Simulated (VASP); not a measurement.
# B5H9 (I4mm) in VASP: electric field gradients with r2SCAN

Aim: the electric field gradients of B5H9 with r2SCAN.

All numbers are computed with VASP 6.6.1; they aren't measurements. Logs are shortened: lines on timing, memory, paths and dates and some standing lists are left out, and cuts for length are marked.

## 1. The cell of the first run

The structure is tetragonal, space group I4mm (No. 107). Conventional cell: a = 7.160 Å, b = 7.160 Å, c = 5.380 Å, α = 90.00°, β = 90.00°, γ = 90.00°. B (site symmetry 4mm) has 1 H at 1.19 Å within 1.6 Å. Within 1.6 Å of B (site symmetry m) lie 3 H at 1.19 to 1.35 Å. H (site symmetry m) has 1 B at 1.19 Å within 1.6 Å. Within 1.6 Å of H (site symmetry 4mm) lie 1 B at 1.19 Å. Within 1.8 Å of H (site symmetry m) lie 2 B at 1.35 Å.

## 2. Electric field gradients, r2SCAN

Contents of POSCAR:

```
B5H9
1.0
   -3.5800000000      3.5800000000      2.6900000000
    3.5800000000     -3.5800000000      2.6900000000
    3.5800000000      3.5800000000     -2.6900000000
B H
5 9
Direct
    0.7714370872      0.7714370872      0.0000000000
   -0.0190929398      0.1571842429      0.1762771827
    0.8046298774     -0.0190929398      0.8237228173
   -0.0190929398      0.8046298774      0.8237228173
    0.1571842429     -0.0190929398      0.1762771827
    0.9557325129      0.2969249950      0.3411924822
    0.6145400307      0.9557325129      0.6588075178
    0.9557325129      0.6145400307      0.6588075178
    0.2969249950      0.9557325129      0.3411924822
    0.5504673375      0.5504673375      0.0000000000
    0.0150817544      0.2821868872      0.0000000000
    0.0150817544      0.0150817544      0.7328948672
    0.2821868872      0.0150817544      0.0000000000
    0.2821868872      0.2821868872      0.2671051328
```

Contents of INCAR.step1:

```
ALGO = Normal ; EDIFF = 1E-4
ENCUT = 520 ; GGA = PE
ISMEAR = -1 ; LASPH = T
LCHARG = F ; LREAL = F
LWAVE = T ; NBANDS = 25
NELM = 80 ; PREC = Accurate
SIGMA = 0.05
```

Contents of INCAR.step2:

```
ALGO = Normal ; EDIFF = 1E-8
ENCUT = 520 ; ISIF = 2
ISMEAR = -1 ; ISTART = 1
LASPH = T ; LCHARG = F
LEFG = T ; LMIXTAU = T
LREAL = F ; LWAVE = F
METAGGA = R2SCAN ; NBANDS = 25
NELM = 80 ; PREC = Accurate
SIGMA = 0.05
```

Contents of KPOINTS:

```
k-points
0
Gamma
  7 7 7
```

Potentials or basis: VASP PAW PBE potentials, release 64 (B, H).

Run with:

```bash
$ cat potpaw_PBE.64/B/POTCAR potpaw_PBE.64/H/POTCAR > POTCAR
$ cp INCAR.step1 INCAR
$ mpirun -np 1 vasp_std > vasp.out
$ cp INCAR.step2 INCAR
$ mpirun -np 1 vasp_std > vasp.out
```

OUTCAR:

```text
EDIFF = 1E-8
   ENCUT = 520
   ISIF = 2
   ISMEAR = -1
   ISTART = 1
   LASPH = T
   LREAL = F
   METAGGA = R2SCAN
   NELM = 80
   PREC = Accurate

 ion  position               nearest neighbor table
   1  0.771  0.771  0.000-  10 1.19   5 1.69   2 1.69   3 1.69   4 1.69
   2  0.981  0.157  0.176-   6 1.19  14 1.35  11 1.35   1 1.69   5 1.78   3 1.78
   3  0.805  0.981  0.824-   7 1.19  11 1.35  12 1.35   1 1.69   2 1.78   4 1.78
   4  0.981  0.805  0.824-   8 1.19  13 1.35  12 1.35   1 1.69   5 1.78   3 1.78
   5  0.157  0.981  0.176-   9 1.19  14 1.35  13 1.35   1 1.69   4 1.78   2 1.78
   6  0.956  0.297  0.341-   2 1.19
   7  0.615  0.956  0.659-   3 1.19
   8  0.956  0.615  0.659-   4 1.19
   9  0.297  0.956  0.341-   5 1.19
  10  0.550  0.550  0.000-   1 1.19
  11  0.015  0.282  0.000-   2 1.35   3 1.35
  12  0.015  0.015  0.733-   3 1.35   4 1.35
  13  0.282  0.015  0.000-   5 1.35   4 1.35
  14  0.282  0.282  0.267-   2 1.35   5 1.35

  LATTYP: Found a body centered tetragonal cell.
 ALAT       =     7.1600000000
 C/A-ratio  =     0.7513966480

  Lattice vectors:

 A1 = (  -3.5800000000,   3.5800000000,   2.6900000000)
 A2 = (   3.5800000000,  -3.5800000000,   2.6900000000)
 A3 = (   3.5800000000,   3.5800000000,  -2.6900000000)

Analysis of symmetry for initial positions (statically):
=====================================================================
 Subroutine PRICEL returns:
 Original cell was already a primitive cell.

 Routine SETGRP: Setting up the symmetry group for a
 body centered tetragonal supercell.

 Subroutine GETGRP returns: Found  8 space group operations
 (whereof  8 operations were pure point group operations)
 out of a pool of 16 trial point group operations.

The static configuration has the point symmetry C_4v.

Analysis of symmetry for dynamics (positions and initial velocities):
=====================================================================
 Subroutine PRICEL returns:
 Original cell was already a primitive cell.

 Routine SETGRP: Setting up the symmetry group for a
 body centered tetragonal supercell.

 Subroutine GETGRP returns: Found  8 space group operations
 (whereof  8 operations were pure point group operations)
 out of a pool of 16 trial point group operations.

The dynamic configuration has the point symmetry C_4v.

 Subroutine INISYM returns: Found  8 space group operations
 (whereof  8 operations are pure point group operations),
 and found     1 'primitive' translations

----------------------------------------------------------------------------------------

                                     Primitive cell

  volume of cell :     137.9045

  direct lattice vectors                    reciprocal lattice vectors
    -3.580000000  3.580000000  2.690000000     0.000000000  0.139664804  0.185873606
     3.580000000 -3.580000000  2.690000000     0.139664804  0.000000000  0.185873606
     3.580000000  3.580000000 -2.690000000     0.139664804  0.139664804  0.000000000

  length of vectors
     5.733140501  5.733140501  5.733140501     0.232497860  0.232497860  0.197515861

  position of ions in fractional coordinates (direct lattice)
     0.771437087  0.771437087  0.000000000
     0.980907060  0.157184243  0.176277183
     0.804629877  0.980907060  0.823722817
     0.980907060  0.804629877  0.823722817
     0.157184243  0.980907060  0.176277183
     0.955732513  0.296924995  0.341192482
     0.614540031  0.955732513  0.658807518
     0.955732513  0.614540031  0.658807518
     0.296924995  0.955732513  0.341192482
     0.550467338  0.550467338  0.000000000
     0.015081754  0.282186887  0.000000000
     0.015081754  0.015081754  0.732894867
[... 118 lines left out ...]
   AEXX    =    0.0000 exact exchange contribution
   IVDW    =     0    specifies the selected vdW correction
   LEPSILON=     F    determine dielectric tensor
   LRPA    =     F    only Hartree local field effects (RPA)
 non-spin polarized calculation
  energy-cutoff  :      520.00
  volume of cell :      137.90
 maximum number of plane-waves:      3743
 NGX is ok and might be reduce to    48
   NGX = 21   NGY = 21   NGZ = 21

 number of electron      24.0000000 magnetization

 Free energy of the ion-electron system (eV)
  ---------------------------------------------------
  ext. energy  EPLUGINS =         0.00000000
  ---------------------------------------------------
  free energy    TOTEN  =       -68.54890559 eV

  energy without entropy =      -68.54890559  energy(sigma->0) =      -68.54890559

 E-fermi :  -2.4632     XC(G=0):  -7.4761

 val. band max:       -3.5957397157   @ k =  -0.4286   0.4286   0.4286
 cond. band min:       2.4658226334   @ k =   0.0000   0.0000   0.0000
 fundamental gap:      6.0615623492
 Fermi energy:        -2.4631589247

 k-point     1 :       0.0000    0.0000    0.0000
  band No.  band energies     occupation
      1     -16.1821      2.00000
      2     -11.0498      2.00000
      3     -11.0498      2.00000
      4      -9.2209      2.00000
      5      -7.6433      2.00000
      6      -7.3436      2.00000
[... 637 lines left out ...]
     23       7.5906      0.00000
     24       8.7059      0.00000

 [... further k-points ...]

 [bands above 24 left out]

------------------------ aborting loop because EDIFF is reached ----------------------------------------

  FORCE on cell =-STRESS in cart. coord.  units (eV):
  Direction    XX          YY          ZZ          XY          YZ          ZX
  --------------------------------------------------------------------------------------
  -------------------------------------------------------------------------------------
  Total       -0.3722074     -0.3722074     -0.7714439      0.0000000      0.0000000      0.0000000
  in kB       -4.3243142     -4.3243142     -8.9626536      0.0000000      0.0000000      0.0000000
  external PRESSURE =      -5.8704273 kB  Pullay stress =       0.0000000 kB

 VOLUME and BASIS-vectors are now :
 -----------------------------------------------------------------------------
  energy-cutoff  :      520.00
  volume of cell :      137.90
      direct lattice vectors                 reciprocal lattice vectors
    -3.580000000  3.580000000  2.690000000     0.000000000  0.139664804  0.185873606
     3.580000000 -3.580000000  2.690000000     0.139664804  0.000000000  0.185873606
     3.580000000  3.580000000 -2.690000000     0.139664804  0.139664804  0.000000000

 POSITION                                       TOTAL-FORCE (eV/Angst)
 -----------------------------------------------------------------------------------
      0.00000      0.00000      4.15033        -0.000000     -0.000000      0.002939
     -2.31786      3.58000      2.58728         0.184439     -0.000000      0.028722
      3.58000      2.31786      2.58728        -0.000000     -0.184439      0.028722
      2.31786      3.58000      2.58728        -0.184439      0.000000      0.028722
      3.58000     -2.31786      2.58728        -0.000000      0.184439      0.028722
     -1.13706      3.58000      2.45184        -0.143176     -0.000000      0.014909
      3.58000      1.13706      2.45184        -0.000000      0.143176      0.014909
      1.13706      3.58000      2.45184         0.143176      0.000000      0.014909
      3.58000     -1.13706      2.45184        -0.000000     -0.143176      0.014909
      0.00000      0.00000      2.96151        -0.000000     -0.000000      0.129081
      0.95624     -0.95624      0.79965        -0.031947      0.031947     -0.076635
      2.62376      2.62376     -1.89035         0.031947      0.031947     -0.076635
     -0.95624      0.95624      0.79965         0.031947     -0.031947     -0.076635
      0.95624      0.95624      0.79965        -0.031947     -0.031947     -0.076635
 -----------------------------------------------------------------------------------
    total drift:                               -0.000000     -0.000000      0.000012

  FREE ENERGIE OF THE ION-ELECTRON SYSTEM (eV)
  ---------------------------------------------------
  free  energy   TOTEN  =       -68.5489055884 eV

  energy  without entropy=      -68.5489055883  energy(sigma->0) =      -68.54890559

 Electric field gradients (V/A^2)
---------------------------------------------------------------------
 ion       V_xx      V_yy      V_zz      V_xy      V_xz      V_yz
---------------------------------------------------------------------
   1       4.098     4.098    -8.195     0.000     0.000     0.000
   2     -21.023    16.351     4.672     0.000    -7.527     0.000
   3      16.351   -21.023     4.672     0.000     0.000     7.527
   4     -21.023    16.351     4.672     0.000     7.527     0.000
   5      16.351   -21.023     4.672     0.000     0.000    -7.527
   6      19.597    -9.442   -10.155    -0.000    -3.569    -0.000
   7      -9.442    19.597   -10.155    -0.001    -0.001     3.568
   8      19.597    -9.442   -10.155    -0.001     3.568    -0.001
   9      -9.442    19.597   -10.155    -0.000    -0.000    -3.569
  10     -10.526   -10.526    21.052    -0.001    -0.001    -0.001
  11      -0.768    -0.768     1.536     5.502     4.270    -4.271
  12      -0.768    -0.768     1.536    -5.503    -4.271    -4.271
  13      -0.768    -0.768     1.536     5.502    -4.271     4.270
  14      -0.767    -0.767     1.535    -5.503     4.270     4.270
---------------------------------------------------------------------

 Electric field gradients after diagonalization (V/A^2)
 (convention: |V_zz| > |V_xx| > |V_yy|)
----------------------------------------------------------------------
 ion       V_xx      V_yy      V_zz     asymmetry (V_yy - V_xx)/ V_zz
----------------------------------------------------------------------
   1       4.098     4.098    -8.195       0.000
   2      16.351     6.714   -23.065       0.418
   3      16.351     6.714   -23.065       0.418
   4      16.351     6.714   -23.065       0.418
   5      16.351     6.714   -23.065       0.418
   6     -10.577    -9.442    20.019       0.057
   7     -10.577    -9.442    20.019       0.057
   8     -10.577    -9.442    20.019       0.057
   9     -10.577    -9.442    20.019       0.057
  10     -10.527   -10.525    21.052       0.000
  11       4.824     4.734    -9.558       0.009
  12       4.824     4.735    -9.559       0.009
  13       4.824     4.734    -9.558       0.009
  14       4.823     4.736    -9.558       0.009
----------------------------------------------------------------------

           NMR quadrupolar parameters

 Cq : quadrupolar parameter    Cq=e*Q*V_zz/h
 eta: asymmetry parameters     (V_yy - V_xx)/ V_zz
 Q  : nuclear electric quadrupole moment in mb (millibarn)
----------------------------------------------------------------------
 ion       Cq(MHz)       eta       Q (mb)
----------------------------------------------------------------------
   1      -0.020       0.000       1.000
   2      -0.056       0.418       1.000
   3      -0.056       0.418       1.000
   4      -0.056       0.418       1.000
   5      -0.056       0.418       1.000
   6       0.048       0.057       1.000
   7       0.048       0.057       1.000
   8       0.048       0.057       1.000
   9       0.048       0.057       1.000
  10       0.051       0.000       1.000
  11      -0.023       0.009       1.000
  12      -0.023       0.009       1.000
  13      -0.023       0.009       1.000
  14      -0.023       0.009       1.000
----------------------------------------------------------------------
```

Run time: 13 min. Hardware: 1 thread of AMD EPYC 7R13 (Zen 3), shared host; peak memory 0.38 GiB.

Results:

```yaml
Free_energy: -68.5489 eV
Pressure: -0.6 GPa
Largest_force: 0.187 eV/Å
Band_gap_on_the_k_mesh: 6.06 eV (least direct gap 6.27 eV)
Largest_electric_field_gradient_by_atom: B -8.2, -23.1 (each value once); H +20.0, +21.1, -9.6 (each value once) V/Å²
```

Forces on the atoms (eV/Å):
```
B    0.000  0.000  0.003
B    0.184  0.000  0.029
B    0.000 -0.184  0.029
B   -0.184  0.000  0.029
B    0.000  0.184  0.029
H   -0.143  0.000  0.015
H    0.000  0.143  0.015
H    0.143  0.000  0.015
H    0.000 -0.143  0.015
H    0.000  0.000  0.129
H   -0.032  0.032 -0.077
H    0.032  0.032 -0.077
H    0.032 -0.032 -0.077
H   -0.032 -0.032 -0.077
```

Levels at points of the mesh, in eV from the valence-band top:
```tsv
k point	band 9	band 10	band 11	band 12	band 13	band 14	band 15	band 16
(0.00, 0.00, 0.00)	-1.51	-1.51	-0.21	-0.21	6.06	7.18	7.18	7.44
```

Electric field gradients, principal values (V/Å²):
```
atom    least   middle  greatest (by size)
 1 B    4.098    4.098              -8.195
 2 B    6.714   16.351             -23.065
 3 B    6.714   16.351             -23.065
 4 B    6.714   16.351             -23.065
 5 B    6.714   16.351             -23.065
 6 H   -9.442  -10.577              20.019
 7 H   -9.442  -10.577              20.019
 8 H   -9.442  -10.577              20.019
 9 H   -9.442  -10.577              20.019
10 H  -10.525  -10.527              21.052
11 H    4.734    4.824              -9.558
12 H    4.735    4.824              -9.559
13 H    4.734    4.824              -9.558
14 H    4.736    4.823              -9.558
```

Caveat: without QUAD_EFG the Cq values of the log hold for a quadrupole moment of 1 mb, not for the nuclei; the PAW data sets were made with another functional, which shifts forces and pressure a little; an odd mesh through Γ misses points on the zone boundary, where band edges can lie.
